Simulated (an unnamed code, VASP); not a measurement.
# GaN in VASP and in the unnamed code

File INCAR:

```
SYSTEM = GaN
PREC     = Accurate       ! precision mode
ENCUT    = 520            ! plane-wave cutoff, eV
EDIFF    = 1E-6           ! SCF threshold, eV
ISMEAR   = 0              ! smearing method
SIGMA    = 0.05           ! smearing width, eV
LREAL    = .FALSE.        ! projectors in reciprocal space
LASPH    = .TRUE.         ! aspherical terms in the spheres
NELM     = 80             ! most SCF steps
ALGO     = Normal         ! electronic algorithm
ISIF     = 2              ! what is computed and relaxed
LWAVE    = .FALSE.        ! write WAVECAR
LCHARG   = .FALSE.        ! write CHGCAR
GGA      = PE             ! functional
NBANDS   = 46             ! bands
```

File KPOINTS:

```
regular mesh
0
G
  10 10 3
  0 0 0
```

File POSCAR:

```
GaN
1.0
   -3.2184289111      0.0000000000      0.0000000000
   -1.6092144555     -2.7872411973      0.0000000000
   -2.4138216833     -1.3936205987     10.4860608832
Ga N
4 4
Direct
    0.2554254116      0.2554254116      0.1558158435
    0.0054254116      0.0054254116      0.6558158435
    0.2137587449      0.2137587449      0.9058158435
    0.4637587449      0.4637587449      0.4058158435
   -0.0887587449     -0.0887587449      0.8441841565
    0.1612412551      0.1612412551      0.3441841565
    0.6195745884      0.6195745884      0.0941841565
    0.3695745884      0.3695745884      0.5941841565
```

Input for the unnamed code:

```yaml
crystal:
  lattice:
    - [-3.2184289111, 0.0, 0.0]
    - [-1.6092144555, -2.7872411973, 0.0]
    - [-2.4138216833, -1.3936205987, 10.4860608832]
  atoms:
    - { symbol: Ga, position: [0.2554254116, 0.2554254116, 0.1558158435] }
    - { symbol: Ga, position: [0.0054254116, 0.0054254116, 0.6558158435] }
    - { symbol: Ga, position: [0.2137587449, 0.2137587449, 0.9058158435] }
    - { symbol: Ga, position: [0.4637587449, 0.4637587449, 0.4058158435] }
    - { symbol: "N", position: [-0.0887587449, -0.0887587449, 0.8441841565] }
    - { symbol: "N", position: [0.1612412551, 0.1612412551, 0.3441841565] }
    - { symbol: "N", position: [0.6195745884, 0.6195745884, 0.0941841565] }
    - { symbol: "N", position: [0.3695745884, 0.3695745884, 0.5941841565] }
basis:
  ecutwfc: 420
kpoints:
  mp_grid: { grid: [10, 10, 3] }
hamiltonian:
  xc: pbe
scf:
  occupations: { method: gaussian, width: 0.05 }
output:
  forces: true
  stress: true
  eigenvalues: true
```

Alike in both runs: task single point; functional PBE; k mesh 10 × 10 × 3; occupations gaussian, width 0.05 eV; no spin polarisation.

|  | VASP | unnamed code |
| --- | --- | --- |
| version | VASP 6.6.1 | unnamed code |
| potentials or method | VASP PAW PBE potentials, release 64 (Ga_d, N), cutoff 520 eV | scalar-relativistic, plane waves, PAW |
| valence electrons in the cell | 72 | 72 |

The unnamed code gave:

- gap on the k mesh at the Fermi level (eV): 0.90
- least direct gap on the mesh (eV): 0.90
- pressure (GPa): -0.9
- traceless stress, the component that is largest in VASP (GPa): 4.29
- rms of the force components (eV/Å): 0.270

**Question.** What did VASP give for the same quantities?

**Answer.** gap on the k mesh at the Fermi level (eV): 0.91; least direct gap on the mesh (eV): 0.91; pressure (GPa): -0.8; traceless stress, the component that is largest in VASP (GPa): 4.27; rms of the force components (eV/Å): 0.270.

Atom by atom the forces differ by 0.002 eV/Å (rms over components). With one functional, cell and mesh, what is left measures potentials, basis and numerics.

Cost of the runs:

|  | VASP | unnamed code |
| --- | --- | --- |
| wall time | not given | 16 s |
| run on | 1 core | 2 threads |
| processor | Intel Xeon Platinum 8488C (Sapphire Rapids) | Arm Neoverse V1 |
| launch command | `mpirun -np 1 vasp_std > vasp.out` | `dft run input.yaml --threads 2 --pin off --max-ram 5120MiB --backend cpu --events-out ev --progress --plain --runs-dir out` |

Each time is that of a single run on a host shared with other jobs, which can slow it. A time includes anything else that the run computed. The unnamed code was a development build.
